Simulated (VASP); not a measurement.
# HfN (Fm-3m) in VASP: notebook, part 2 of 2

VASP 6.6.1. Earlier steps stand in the parts before.

## Step 4: Relaxation of cell and atoms, r2SCAN, collinear spin (10.10 Å³/atom)

This run uses another cell than the first one, of 10.10 Å³/atom.

The input, POSCAR:

```
HfN
1.0
    0.0000000000      2.1618886395      2.1618886395
    2.1618886395      0.0000000000      2.1618886395
    2.1618886395      2.1618886395      0.0000000000
Hf N
1 1
Direct
    0.0000000000      0.0000000000      0.0000000000
    0.5000000000      0.5000000000      0.5000000000
```

The input, INCAR.step1:

```
SYSTEM = HfN
PREC     = Accurate       ! precision mode
ENCUT    = 660            ! plane-wave cutoff, eV
ISMEAR   = -1             ! smearing method
SIGMA    = 0.05           ! smearing width, eV
LREAL    = .False.        ! projectors in reciprocal space
LASPH    = .True.         ! aspherical terms in the spheres
NELM     = 200            ! most SCF steps
ISPIN    = 2              ! spin polarisation
MAGMOM   = -0.32 0        ! initial moments
LMAXMIX  = 4              ! l up to which the mixer works
GGA      = PE             ! functional
ALGO     = Normal         ! electronic algorithm
EDIFF    = 1E-5           ! SCF threshold, eV
LWAVE    = .True.         ! write WAVECAR
LCHARG   = .False.        ! write CHGCAR
GGA_COMPAT= .False.      
IBRION   = 2              ! ionic algorithm
ISIF     = 3              ! what is computed and relaxed
EDIFFG   = -0.005         ! ionic threshold
NELMIN   = 4            
NSW      = 100            ! ionic steps
```

The input, INCAR.step2:

```
SYSTEM = HfN
PREC     = Accurate       ! precision mode
ENCUT    = 660            ! plane-wave cutoff, eV
EDIFF    = 1E-7           ! SCF threshold, eV
ISMEAR   = -1             ! smearing method
SIGMA    = 0.05           ! smearing width, eV
LREAL    = .False.        ! projectors in reciprocal space
LASPH    = .True.         ! aspherical terms in the spheres
NELM     = 200            ! most SCF steps
ALGO     = Normal         ! electronic algorithm
ISIF     = 3              ! what is computed and relaxed
LWAVE    = .False.        ! write WAVECAR
LCHARG   = .False.        ! write CHGCAR
ISPIN    = 2              ! spin polarisation
MAGMOM   = -0.32 0        ! initial moments
LORBIT   = 11             ! projections on sites
LMAXMIX  = 4              ! l up to which the mixer works
METAGGA  = R2SCAN         ! meta-GGA
LMIXTAU  = .True.       
IBRION   = 2              ! ionic algorithm
NSW      = 80             ! ionic steps
EDIFFG   = -0.005         ! ionic threshold
ISTART   = 1            
GGA_COMPAT= .False.      
NELMIN   = 4
```

The input, KPOINTS:

```
Automatic mesh
0
Gamma
  10 10 10
  0 0 0
```

Potentials or basis: VASP PAW PBE potentials, release 64 (Hf_pv, N).

On the command line:

```console
$ cat potpaw_PBE.64/Hf_pv/POTCAR potpaw_PBE.64/N/POTCAR > POTCAR
$ cp INCAR.step1 INCAR
$ mpirun -np 1 vasp_std > vasp.out
$ cp INCAR.step2 INCAR
$ mpirun -np 1 vasp_std > vasp.out
```

OUTCAR:

```text
SYSTEM = HfN
   PREC = Accurate
   ENCUT = 660
   EDIFF = 1E-7
   ISMEAR = -1
   LREAL = .False.
   LASPH = .True.
   NELM = 200
   ISIF = 3
   ISPIN = 2
   LORBIT = 11
   METAGGA = R2SCAN
   IBRION = 2
   NSW = 80
   EDIFFG = -0.005
   ISTART = 1
   NELMIN = 4

 ion  position               nearest neighbor table
   1  0.000  0.000  0.000-   2 2.16   2 2.16   2 2.16   2 2.16   2 2.16   2 2.16
   2  0.500  0.500  0.500-   1 2.16   1 2.16   1 2.16   1 2.16   1 2.16   1 2.16

  LATTYP: Found a face centered cubic cell.
 ALAT       =     4.3237772790

  Lattice vectors:

 A1 = (   0.0000000000,   2.1618886395,   2.1618886395)
 A2 = (   2.1618886395,   0.0000000000,   2.1618886395)
 A3 = (   2.1618886395,   2.1618886395,   0.0000000000)

Analysis of symmetry for initial positions (statically):
=====================================================================
 Subroutine PRICEL returns:
 Original cell was already a primitive cell.

 Routine SETGRP: Setting up the symmetry group for a
 face centered cubic supercell.

 Subroutine GETGRP returns: Found 48 space group operations
 (whereof 48 operations were pure point group operations)
 out of a pool of 48 trial point group operations.

The static configuration has the point symmetry O_h .

Analysis of symmetry for dynamics (positions and initial velocities):
=====================================================================
 Subroutine PRICEL returns:
 Original cell was already a primitive cell.

 Routine SETGRP: Setting up the symmetry group for a
 face centered cubic supercell.

 Subroutine GETGRP returns: Found 48 space group operations
[... 371 lines left out ...]

 val. band max:        8.5635126357   @ k =  -0.4000   0.3000   0.0000
 cond. band min:       8.6051820938   @ k =  -0.1000   0.1000   0.0000
 fundamental gap:      0.0416694582
 Fermi energy:         8.6028263812

 spin component 1

 k-point     1 :       0.0000    0.0000    0.0000
  band No.  band energies     occupation
      1     -23.9450      1.00000
      2     -23.9450      1.00000
      3     -23.9450      1.00000
      4     -10.1604      1.00000
      5       5.1330      1.00000
      6       5.1330      1.00000
      7       5.1330      1.00000
      8       8.2289      0.99944
      9       8.2289      0.99944
     10       8.2289      0.99944
     11      10.6755      0.00000
[... 310 lines left out ...]
  band No.  band energies     occupation
      1     -24.6275      1.00000
      2     -24.2101      1.00000
      3     -24.1808      1.00000
      4      -8.7912      1.00000
      5       1.4610      1.00000
      6       3.5570      1.00000
      7       3.9950      1.00000
      8       5.9807      1.00000
      9      12.7289      0.00000
     10      13.2997      0.00000
     11      13.4208      0.00000

 [... further k-points ...]

 spin component 2

 k-point     1 :       0.0000    0.0000    0.0000
  band No.  band energies     occupation
      1     -23.9450      1.00000
      2     -23.9450      1.00000
      3     -23.9450      1.00000
      4     -10.1604      1.00000
      5       5.1330      1.00000
      6       5.1330      1.00000
      7       5.1330      1.00000
      8       8.2289      0.99944
      9       8.2289      0.99944
     10       8.2289      0.99944
     11      10.6755      0.00000
[... 351 lines left out ...]
  FREE ENERGIE OF THE ION-ELECTRON SYSTEM (eV)
  ---------------------------------------------------
  free  energy   TOTEN  =       -58.2291585913 eV

  energy  without entropy=      -58.2227163317  energy(sigma->0) =      -58.22593746

 reached required accuracy - stopping structural energy minimisation

 total charge

# of ion       s       p       d       tot
------------------------------------------
    1        0.293   6.576   1.751   8.620
    2        1.240   2.540   0.000   3.780
--------------------------------------------------
tot          1.533   9.116   1.751  12.400

 magnetization (x)

# of ion       s       p       d       tot
------------------------------------------
    1        0.000  -0.000  -0.000  -0.000
    2        0.000   0.000   0.000   0.000
--------------------------------------------------
tot          0.000   0.000  -0.000   0.000
```

OSZICAR.step1:

```text
N       E                     dE             d eps       ncg     rms          rms(c)
DAV:   1     0.518991693065E+02    0.51899E+02   -0.95780E+03  2068   0.158E+03
DAV:   2    -0.214891904206E+02   -0.73388E+02   -0.68929E+02  2659   0.317E+02
[... 37 lines left out ...]
DAV:   5    -0.217524892089E+02   -0.37096E-06   -0.21174E-05  2089   0.386E-02
   4 F= -.21752489E+02 E0= -.21749202E+02  d E =-.446034E+00  mag=    -0.0000
       N       E                     dE             d eps       ncg     rms          rms(c)
DAV:   1    -0.217530347856E+02   -0.54595E-03   -0.11435E-02  2080   0.109E+00    0.345E-01
DAV:   2    -0.217527168598E+02    0.31793E-03   -0.53704E-04  2137   0.224E-01    0.157E-01
DAV:   3    -0.217526254548E+02    0.91405E-04   -0.19602E-04  2275   0.137E-01    0.100E-01
DAV:   4    -0.217526226975E+02    0.27572E-05   -0.11280E-05  1432   0.375E-02
   5 F= -.21752623E+02 E0= -.21749343E+02  d E =-.446167E+00  mag=     0.0000
```

Run time: 45 min. Hardware: 1 thread of Oxide Virtual Turin-like, shared host; peak memory 0.18 GiB.

Results:

| Quantity | Value |
| --- | --- |
| Free energy | -58.2292 eV |
| Relaxed volume | 11.48 Å³/atom |
| Relaxed cell | a = 3.190 Å, b = 3.190 Å, c = 3.190 Å, α = 60.00°, β = 60.00°, γ = 60.00° |
| Space group after relaxing (to 0.1 Å) | Fm-3m (No. 225) |
| Pressure after relaxing | 0.0 GPa |
| Net moment | 0.00 μB per cell |
| Valence electrons inside the program's atomic spheres | Hf 8.62; N 3.78 |

Final structure:
```cif
data_structure
_symmetry_space_group_name_H-M 'P 1'
_symmetry_Int_Tables_number 1
_cell_length_a 3.1902
_cell_length_b 3.1902
_cell_length_c 3.1902
_cell_angle_alpha 60.000
_cell_angle_beta 60.000
_cell_angle_gamma 60.000
_cell_volume 22.96
loop_
_atom_site_label
_atom_site_type_symbol
_atom_site_fract_x
_atom_site_fract_y
_atom_site_fract_z
_atom_site_occupancy
Hf1 Hf 0.00000 0.00000 0.00000 1
N1 N 0.50000 0.50000 0.50000 1
```

Caveat: the PAW data sets were made with another functional, which shifts forces and pressure a little; spin-orbit coupling is left out, which moves the levels of the heavy elements.

## Step 5: Summary

```tsv
level	spin	cell	cutoff (eV)	gap on the mesh (eV)	pressure (GPa)
PBEsol	off	relaxed to 20 GPa from a = 3.190 Å, angles 60.0°, 2 atoms	600	none	20.0
PBEsol	off	relaxed to 30 GPa from a = 3.190 Å, angles 60.0°, 2 atoms	600	none	30.0
r2SCAN	collinear	relaxed from a = 3.057 Å, angles 60.0°, 2 atoms	660	none	0.0
```

Alike in all rows: task relaxation of cell and atoms; potentials or basis VASP PAW PBE potentials, release 64 (Hf_pv, N); k mesh 10 × 10 × 10; smearing fermi-dirac 0.05 eV.

Caveats: the PAW data sets were made with another functional, which shifts forces and pressure a little; spin-orbit coupling is left out, which moves the levels of the heavy elements; the cell is relaxed towards a set pressure, so the run minimises the enthalpy, not the energy (at least some runs); an odd number of electrons without spin polarisation forces a metal (at least some runs); a magnetic or distorted state may lie lower (at least some runs).

Total energies depend on the potentials used, so only differences within one code and one set of settings carry meaning.

The gap in the log of VASP goes by the Fermi energy; the results here count the filled bands.